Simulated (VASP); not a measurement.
# Cr (P6/mmm) in VASP: a series of runs

Runs on Cr. Level: r2SCAN. Tasks: single point.

Program: VASP 6.6.1. These are calculated values, not measurements. Logs are shortened: lines on timing, memory, paths and dates and some standing lists are left out, and cuts for length are marked.

### Step 1. The cell of the first run

The structure is hexagonal, space group P6/mmm (No. 191). Conventional cell: a = 3.952 Å, b = 3.952 Å, c = 2.386 Å, α = 90.00°, β = 90.00°, γ = 120.00°. Cr (site symmetry 6/mmm) has 14 Cr at 2.39 to 2.57 Å within 3.2 Å. Within 3.0 Å of Cr (site symmetry -6m2) lie 11 Cr at 2.28 to 2.57 Å.

This isn't the form of Cr at room conditions, which is bcc.

### Step 2. Single point, r2SCAN, collinear spin, ferromagnetic start (10.76 Å³/atom)

The input, POSCAR:

```
Cr
1.0
    3.9518854797      0.0000000000      0.0000000000
   -1.9759427398      3.4224332182      0.0000000000
    0.0000000000      0.0000000000      2.3864698067
Cr
3
Direct
    1.0000000000      1.0000000000      0.0000000000
    0.3333333333      0.6666666667      0.5000000000
    0.6666666667      0.3333333333      0.5000000000
```

The input, INCAR.step1:

```
PREC     = Accurate       # precision mode
ENCUT    = 520            # plane-wave cutoff, eV
ISMEAR   = -1             # smearing method
SIGMA    = 0.05           # smearing width, eV
LREAL    = F              # projectors in reciprocal space
LASPH    = T              # aspherical terms in the spheres
NELM     = 150            # most SCF steps
ISPIN    = 2              # spin polarisation
MAGMOM   = 2.301 0.494 0.494 # initial moments
LMAXMIX  = 4              # l up to which the mixer works
NBANDS   = 29             # bands
GGA      = PE             # functional
ALGO     = Normal         # electronic algorithm
EDIFF    = 1E-4           # SCF threshold, eV
LWAVE    = T              # write WAVECAR
LCHARG   = F              # write CHGCAR
```

The input, INCAR.step2:

```
PREC     = Accurate       # precision mode
ENCUT    = 520            # plane-wave cutoff, eV
EDIFF    = 1E-6           # SCF threshold, eV
ISMEAR   = -1             # smearing method
SIGMA    = 0.05           # smearing width, eV
LREAL    = F              # projectors in reciprocal space
LASPH    = T              # aspherical terms in the spheres
NELM     = 150            # most SCF steps
ALGO     = Normal         # electronic algorithm
ISIF     = 2              # what is computed and relaxed
LWAVE    = F              # write WAVECAR
LCHARG   = F              # write CHGCAR
ISPIN    = 2              # spin polarisation
MAGMOM   = 2.301 0.494 0.494 # initial moments
LORBIT   = 11             # projections on sites
LMAXMIX  = 4              # l up to which the mixer works
METAGGA  = R2SCAN         # meta-GGA
LMIXTAU  = T            
NBANDS   = 29             # bands
ISTART   = 1
```

The input, KPOINTS:

```
regular mesh
0
Gamma
  10 10 14
```

Potentials or basis: VASP PAW PBE potentials, release 64 (Cr_pv).

The run is started by

```
cat potpaw_PBE.64/Cr_pv/POTCAR > POTCAR
cp INCAR.step1 INCAR
mpirun -np 1 vasp_std > vasp.out
cp INCAR.step2 INCAR
mpirun -np 1 vasp_std > vasp.out
```

OUTCAR:

```text
PREC = Accurate
   ENCUT = 520
   EDIFF = 1E-6
   ISMEAR = -1
   LREAL = F
   LASPH = T
   NELM = 150
   ISIF = 2
   ISPIN = 2
   LORBIT = 11
   METAGGA = R2SCAN
   ISTART = 1

 ion  position               nearest neighbor table
   1  0.000  0.000  0.000-   2 2.57   3 2.57   2 2.57   3 2.57   2 2.57   2 2.57   3 2.57   3 2.57
                             3 2.57   3 2.57   2 2.57   2 2.57
   2  0.333  0.667  0.500-   3 2.28   3 2.28   3 2.28   1 2.57   1 2.57   1 2.57   1 2.57   1 2.57
                             1 2.57
   3  0.667  0.333  0.500-   2 2.28   2 2.28   2 2.28   1 2.57   1 2.57   1 2.57   1 2.57   1 2.57
                             1 2.57

  LATTYP: Found a hexagonal cell.
 ALAT       =     3.9518854797
 C/A-ratio  =     0.6038813166

  Lattice vectors:

 A1 = (   3.9518854797,   0.0000000000,   0.0000000000)
 A2 = (  -1.9759427398,   3.4224332182,   0.0000000000)
 A3 = (   0.0000000000,   0.0000000000,   2.3864698067)

Analysis of symmetry for initial positions (statically):
=====================================================================
 Subroutine PRICEL returns:
 Original cell was already a primitive cell.

 Routine SETGRP: Setting up the symmetry group for a
 hexagonal supercell.

 Subroutine GETGRP returns: Found 24 space group operations
 (whereof 24 operations were pure point group operations)
 out of a pool of 24 trial point group operations.

The static configuration has the point symmetry D_6h.

Analysis of symmetry for dynamics (positions and initial velocities):
=====================================================================
 Subroutine PRICEL returns:
 Original cell was already a primitive cell.

 Routine SETGRP: Setting up the symmetry group for a
 hexagonal supercell.

 Subroutine GETGRP returns: Found 24 space group operations
 (whereof 24 operations were pure point group operations)
 out of a pool of 24 trial point group operations.

The dynamic configuration has the point symmetry D_6h.

Analysis of structural, dynamic, and magnetic symmetry:
=====================================================================
 Subroutine PRICEL returns:
 Original cell was already a primitive cell.

 Routine SETGRP: Setting up the symmetry group for a
 hexagonal supercell.

 Subroutine GETGRP returns: Found 24 space group operations
 (whereof 24 operations were pure point group operations)
 out of a pool of 24 trial point group operations.

The overall configuration has the point symmetry D_6h.

 Subroutine INISYM returns: Found 24 space group operations
 (whereof 24 operations are pure point group operations),
 and found     1 'primitive' translations

----------------------------------------------------------------------------------------

                                     Primitive cell

  volume of cell :      32.2772

  direct lattice vectors                    reciprocal lattice vectors
     3.951885480  0.000000000  0.000000000     0.253043770  0.146094889  0.000000000
    -1.975942740  3.422433218  0.000000000     0.000000000  0.292189777  0.000000000
     0.000000000  0.000000000  2.386469807     0.000000000  0.000000000  0.419028976

  length of vectors
     3.951885480  3.951885480  2.386469807     0.292189777  0.292189777  0.419028976

  position of ions in fractional coordinates (direct lattice)
     0.000000000  0.000000000  0.000000000
     0.333333333  0.666666667  0.500000000
     0.666666667  0.333333333  0.500000000

  ion indices of the primitive-cell ions
   primitive index   ion index
                 1           1
                 2           2
                 3           3

----------------------------------------------------------------------------------------

 KPOINTS: regular mesh

Automatic generation of k-mesh.
 Grid dimensions read from file:
 generate k-points for:   10   10   14

 Generating k-lattice:

  Cartesian coordinates                     Fractional coordinates (reciprocal lattice)
     0.025304377  0.014609489  0.000000000     0.100000000  0.000000000  0.000000000
     0.000000000  0.029218978  0.000000000     0.000000000  0.100000000  0.000000000
     0.000000000  0.000000000  0.029930641     0.000000000  0.000000000  0.071428571

  Length of vectors
     0.029218978  0.029218978  0.029930641

  Shift w.r.t. Gamma in fractional coordinates (k-lattice)
     0.000000000  0.000000000  0.000000000

 Subroutine IBZKPT returns following result:
 ===========================================

 Found    112 irreducible k-points:

 Following reciprocal coordinates:
            Coordinates               Weight
  0.000000  0.000000  0.000000      1.000000
  0.100000  0.000000  0.000000      6.000000
  0.200000  0.000000  0.000000      6.000000
  0.300000  0.000000  0.000000      6.000000
  0.400000  0.000000  0.000000      6.000000
  0.500000 -0.000000  0.000000      3.000000
[... 16 lines left out ...]
  0.300000  0.100000  0.071429     24.000000
  0.400000  0.100000  0.071429     24.000000
 [... further k-points ...]
   k-points           NKPTS =    112   k-points in BZ     NKDIM =    112   number of bands    NBANDS=     29
   number of dos      NEDOS =    301   number of ions     NIONS =      3
   total plane-waves  NPLWV =  16200
   dimension x,y,z NGX =    30 NGY =   30 NGZ =   18
   dimension x,y,z NGXF=    60 NGYF=   60 NGZF=   36
   ions per type =               3
   NGX,Y,Z   is equivalent  to a cutoff of  12.62, 12.62, 12.54 a.u.
   NGXF,Y,Z  is equivalent  to a cutoff of  25.24, 25.24, 25.08 a.u.
 SYSTEM =  unknown system
   PREC   = accura    normal or accurate (medium, high low for compatibility)
   ISTART =      1    job   : 0-new  1-cont  2-samecut
   ICHARG =      0    charge: 1-file 2-atom 10-const
   ISPIN  =      2    spin polarized calculation?
   LNONCOLLINEAR =      F non collinear calculations
   LSORBIT =      F    spin-orbit coupling
   LASPH  =      T    aspherical Exc in radial PAW
   ENCUT  =  520.0 eV  38.22 Ry    6.18 a.u.   7.35  7.35  4.44*2*pi/ulx,y,z
   NELM   =    150;   NELMIN=  2; NELMDL=  0     # of ELM steps
   EDIFF  = 0.1E-05   stopping-criterion for ELM
   LREAL  =      F    real-space projection
   EDIFFG = 0.1E-04   stopping-criterion for IOM
   NSW    =      0    number of steps for IOM
   IBRION =     -1    ionic relax: 0-MD 1-quasi-New 2-CG
   NFREE  =      0    steps in history (QN), initial steepest desc. (CG)
   ISIF   =      2    stress and relaxation
   ISYM   =      2    0-nonsym 1-usesym 2-fastsym
   POTIM  = 0.5000    time-step for ionic-motion
   TEBEG  =    0.0;   TEEND  =   0.0 temperature during run
   PSTRESS=    0.0 pullay stress
   NELECT =      36.0000    total number of electrons
   NUPDOWN=      -1.0000    fix difference up-down
   EMIN   =  10.00;   EMAX   =-10.00  energy-range for DOS
   EFERMI =   0.00;   METHOD = LEGACY
   ISMEAR =    -1;   SIGMA  =   0.05  broadening in eV -4-tet -1-fermi 0-gaus
   EFERMI_NEDOS =   21; number of points for ismear=-14 and -15
   IALGO  =     38    algorithm
   IMIX   =      4    mixing-type and parameters
     AMIX     =   0.40;   BMIX     =  1.00
     AMIX_MAG =   1.60;   BMIX_MAG =  1.00
  volume/ion in A,a.u.               =      10.76        72.61
  Fermi-wavevector in a.u.,A,eV,Ry     =   1.697764  3.208308 39.217453  2.882402
  Thomas-Fermi vector in A             =   2.778386
   LORBIT       =     11    0 simple, 1 ext, 2 COOP (PROOUT), +10 PAW based schemes
   METAGGA = R2SCAN    functional components
   LHFCALC =     F    Hartree Fock is set to
   AEXX    =    0.0000 exact exchange contribution
   IVDW    =     0    specifies the selected vdW correction
   LEPSILON=     F    determine dielectric tensor
   LRPA    =     F    only Hartree local field effects (RPA)
 spin polarized calculation
  energy-cutoff  :      520.00
  volume of cell :       32.28
 maximum number of plane-waves:       911
 NGX is ok and might be reduce to    30
   NGX = 15   NGY = 15   NGZ =  9

 number of electron      36.0000016 magnetization       1.6735938

 Free energy of the ion-electron system (eV)
  ---------------------------------------------------
  ext. energy  EPLUGINS =         0.00000000
  ---------------------------------------------------
  free energy    TOTEN  =       -42.75128845 eV

  energy without entropy =      -42.72118761  energy(sigma->0) =      -42.73623803

 E-fermi :  11.8791     XC(G=0): -15.4092

 val. band max:       11.8775053455   @ k =   0.1000   0.1000   0.0714
 cond. band min:      11.8800018009   @ k =   0.4000   0.1000   0.0714
 fundamental gap:      0.0024964553
 Fermi energy:        11.8790851122

 spin component 1

 k-point     1 :       0.0000    0.0000    0.0000
  band No.  band energies     occupation
      1     -33.4213      1.00000
      2     -33.4213      1.00000
      3     -33.0952      1.00000
      4     -33.0952      1.00000
      5     -32.6199      1.00000
      6     -32.3804      1.00000
[... 21 lines left out ...]
     28      15.1086      0.00000
     29      21.2852      0.00000
[... 705 lines left out ...]
 k-point    24 :       0.4000    0.1000    0.0714
  band No.  band energies     occupation
      1     -33.6388      1.00000
      2     -33.2741      1.00000
      3     -33.0197      1.00000
      4     -32.7205      1.00000
      5     -32.6683      1.00000
      6     -32.5495      1.00000
[... 21 lines left out ...]
     28      15.0511      0.00000
     29      15.1242      0.00000

 [... further k-points ...]

 spin component 2

 k-point     1 :       0.0000    0.0000    0.0000
  band No.  band energies     occupation
      1     -32.6660      1.00000
      2     -32.6660      1.00000
      3     -32.3264      1.00000
      4     -32.3264      1.00000
      5     -32.0033      1.00000
      6     -31.7358      1.00000
[... 21 lines left out ...]
     28      16.1009      0.00000
     29      21.6889      0.00000
[... 705 lines left out ...]
 k-point    24 :       0.4000    0.1000    0.0714
  band No.  band energies     occupation
      1     -32.8878      1.00000
      2     -32.5234      1.00000
      3     -32.2553      1.00000
      4     -31.9423      1.00000
      5     -31.9271      1.00000
      6     -31.8832      1.00000
[... 21 lines left out ...]
     28      15.9845      0.00000
     29      16.0995      0.00000

 [... further k-points ...]
[... 5 lines left out ...]
  --------------------------------------------------------------------------------------
  -------------------------------------------------------------------------------------
  Total        7.5373748      7.5373748      0.3441428      0.0000000      0.0000000      0.0000000
  in kB      374.1411003    374.1411002     17.0825988      0.0000000      0.0000000      0.0000000
  external PRESSURE =     255.1215998 kB  Pullay stress =       0.0000000 kB

 VOLUME and BASIS-vectors are now :
 -----------------------------------------------------------------------------
  energy-cutoff  :      520.00
  volume of cell :       32.28
      direct lattice vectors                 reciprocal lattice vectors
     3.951885480  0.000000000  0.000000000     0.253043770  0.146094889  0.000000000
    -1.975942740  3.422433218  0.000000000     0.000000000  0.292189777  0.000000000
     0.000000000  0.000000000  2.386469807     0.000000000  0.000000000  0.419028976

 POSITION                                       TOTAL-FORCE (eV/Angst)
 -----------------------------------------------------------------------------------
      0.00000      0.00000      0.00000        -0.000000      0.000000      0.000000
     -0.00000      2.28162      1.19323         0.000000      0.000000     -0.000000
      1.97594      1.14081      1.19323        -0.000000      0.000000      0.000000
 -----------------------------------------------------------------------------------
    total drift:                               -0.000000      0.000000      0.000000

  FREE ENERGIE OF THE ION-ELECTRON SYSTEM (eV)
  ---------------------------------------------------
  free  energy   TOTEN  =       -42.7512884525 eV

  energy  without entropy=      -42.7211876139  energy(sigma->0) =      -42.73623803

 total charge

# of ion       s       p       d       tot
------------------------------------------
    1        0.680   6.448   4.257  11.385
    2        0.705   6.434   4.358  11.497
    3        0.705   6.434   4.358  11.497
--------------------------------------------------
tot          2.090  19.317  12.972  34.379

 magnetization (x)

# of ion       s       p       d       tot
------------------------------------------
    1        0.006   0.004   0.552   0.562
    2        0.006   0.030   0.512   0.548
    3        0.006   0.030   0.512   0.548
--------------------------------------------------
tot          0.019   0.064   1.575   1.658
```

Run time: 9.1 min. Hardware: 1 thread of Intel Xeon Platinum 8488C (Sapphire Rapids), shared host; peak memory 0.27 GiB.

Results:

- Free energy: -42.7513 eV
- Pressure: 25.5 GPa
- Net moment: 1.67 μB per cell
- Site moments: Cr +0.56, +0.55 (each value once) μB
- Valence electrons inside the program's atomic spheres: Cr 11.38, 11.50 (each value once)

Caveat: the cell stands under pressure; the PAW data sets were made with another functional, which shifts forces and pressure a little.

### Step 3. Single point, r2SCAN

This run uses another cell than the first one, of 11.59 Å³/atom.

The input, POSCAR:

```
Cr
1.0
    4.2056408807      0.0000000000      0.0000000000
   -2.1028204403      3.6421918419      0.0000000000
    0.0000000000      0.0000000000      2.2692406738
Cr
3
Direct
    0.0000000000      1.0000000000      0.0000000000
    0.3333333333      0.6666666667      0.5000000000
    0.6666666667      0.3333333333      0.5000000000
```

The input, INCAR.step1:

```
SYSTEM = Cr
  PREC = Accurate
  ENCUT = 520
  ISMEAR = -1
  SIGMA = 0.1
  LREAL = .FALSE.
  LASPH = .TRUE.
  NELM = 100
  NBANDS = 25
  GGA = PE
  ALGO = Normal
  EDIFF = 1E-4
  LWAVE = .TRUE.
  LCHARG = .FALSE.
```

The input, INCAR.step2:

```
SYSTEM = Cr
  PREC = Accurate
  ENCUT = 520
  EDIFF = 1E-7
  ISMEAR = -1
  SIGMA = 0.1
  LREAL = .FALSE.
  LASPH = .TRUE.
  NELM = 100
  ALGO = Normal
  ISIF = 2
  LWAVE = .FALSE.
  LCHARG = .FALSE.
  METAGGA = R2SCAN
  LMIXTAU = .TRUE.
  NBANDS = 25
  ISTART = 1
```

The input, KPOINTS:

```
regular mesh
0
G
  11 11 18
  0 0 0
```

Potentials or basis: VASP PAW PBE potentials, release 64 (Cr_pv).

The run is started by

```
cat potpaw_PBE.64/Cr_pv/POTCAR > POTCAR
cp INCAR.step1 INCAR
mpirun -np 1 vasp_std > vasp.out
cp INCAR.step2 INCAR
mpirun -np 1 vasp_std > vasp.out
```

OUTCAR:

```text
SYSTEM = Cr
   PREC = Accurate
   ENCUT = 520
   EDIFF = 1E-7
   ISMEAR = -1
   LREAL = .FALSE.
   LASPH = .TRUE.
   NELM = 100
   ISIF = 2
   METAGGA = R2SCAN
   ISTART = 1

 ion  position               nearest neighbor table
   1  0.000  0.000  0.000-   2 2.68   3 2.68   2 2.68   3 2.68   2 2.68   2 2.68   3 2.68   3 2.68
                             3 2.68   3 2.68   2 2.68   2 2.68
   2  0.333  0.667  0.500-   3 2.43   3 2.43   3 2.43   1 2.68   1 2.68   1 2.68   1 2.68   1 2.68
                             1 2.68
   3  0.667  0.333  0.500-   2 2.43   2 2.43   2 2.43   1 2.68   1 2.68   1 2.68   1 2.68   1 2.68
[... 866 lines left out ...]

 [... further k-points ...]
[... 5 lines left out ...]
  --------------------------------------------------------------------------------------
  -------------------------------------------------------------------------------------
  Total        0.1346693      0.1346693      0.3632803      0.0000000     -0.0000000     -0.0000000
  in kB        6.2073148      6.2073148     16.7446822      0.0000000     -0.0000000     -0.0000000
  external PRESSURE =       9.7197706 kB  Pullay stress =       0.0000000 kB

 VOLUME and BASIS-vectors are now :
 -----------------------------------------------------------------------------
  energy-cutoff  :      520.00
  volume of cell :       34.76
      direct lattice vectors                 reciprocal lattice vectors
     4.205640881  0.000000000  0.000000000     0.237775889  0.137279974  0.000000000
    -2.102820440  3.642191842  0.000000000     0.000000000  0.274559947  0.000000000
     0.000000000  0.000000000  2.269240674     0.000000000  0.000000000  0.440676043

 POSITION                                       TOTAL-FORCE (eV/Angst)
 -----------------------------------------------------------------------------------
      0.00000      0.00000      0.00000         0.000000      0.000000      0.000000
     -0.00000      2.42813      1.13462         0.000000      0.000000      0.000000
      2.10282      1.21406      1.13462        -0.000000      0.000000      0.000000
 -----------------------------------------------------------------------------------
    total drift:                               -0.000000      0.000000      0.000000

  FREE ENERGIE OF THE ION-ELECTRON SYSTEM (eV)
  ---------------------------------------------------
  free  energy   TOTEN  =       -43.3160384889 eV

  energy  without entropy=      -43.1701623644  energy(sigma->0) =      -43.24310043
```

OSZICAR.step1:

```text
N       E                     dE             d eps       ncg     rms          rms(c)
DAV:   1     0.413613829812E+03    0.41361E+03   -0.20514E+04  8008   0.179E+03
DAV:   2    -0.128138775458E+02   -0.42643E+03   -0.41638E+03  8088   0.525E+02
DAV:   3    -0.314097782847E+02   -0.18596E+02   -0.18045E+02  9209   0.125E+02
DAV:   4    -0.318600629437E+02   -0.45028E+00   -0.44492E+00  9176   0.185E+01
DAV:   5    -0.318730192392E+02   -0.12956E-01   -0.12948E-01  9861   0.307E+00    0.215E+01
DAV:   6    -0.276655175023E+02    0.42075E+01   -0.24398E+01  8456   0.474E+01    0.302E+00
DAV:   7    -0.281679795851E+02   -0.50246E+00   -0.29767E+00 10427   0.204E+01    0.842E+00
DAV:   8    -0.276071893928E+02    0.56079E+00   -0.20872E+00 10136   0.118E+01    0.145E+00
DAV:   9    -0.275877719678E+02    0.19417E-01   -0.53152E-02  8534   0.244E+00    0.436E-01
DAV:  10    -0.275862428372E+02    0.15291E-02   -0.91711E-03  9988   0.107E+00    0.114E-01
DAV:  11    -0.275862504309E+02   -0.75937E-05   -0.57909E-04  8988   0.293E-01
   1 F= -.27586250E+02 E0= -.27509438E+02  d E =-.153625E+00
```

Wall time 6.6 min (1 thread of Intel Xeon Platinum 8259CL at 2.50GHz (Skylake/Cascade Lake), shared host); peak memory 0.23 GiB.

Results:

| Item | Value |
| --- | --- |
| Free energy | -43.3160 eV |
| Pressure | 1.0 GPa |
| Band gap on the k mesh | zero (bands 18 and 19 overlap by 0.73 eV) |

Stress tensor (GPa, compression positive):
```
0.62 0.00 0.00
0.00 0.62 0.00
0.00 0.00 1.67
```

Levels at points of the mesh, in eV from the Fermi level:
| k point | band 14 | band 15 | band 16 | band 17 | band 18 | band 19 | band 20 | band 21 | band 22 | band 23 |
| --- | --- | --- | --- | --- | --- | --- | --- | --- | --- | --- |
| (0.00, 0.00, 0.00) | -2.38 | -2.33 | -2.33 | -2.08 | -0.35 | -0.35 | 1.53 | 1.53 | 1.60 | 1.60 |
| (0.00, 0.00, 0.50) | -2.78 | -1.94 | -0.89 | -0.89 | 0.07 | 0.07 | 1.69 | 1.69 | 2.10 | 2.10 |

Caveat: the PAW data sets were made with another functional, which shifts forces and pressure a little; the run has no spin polarisation.
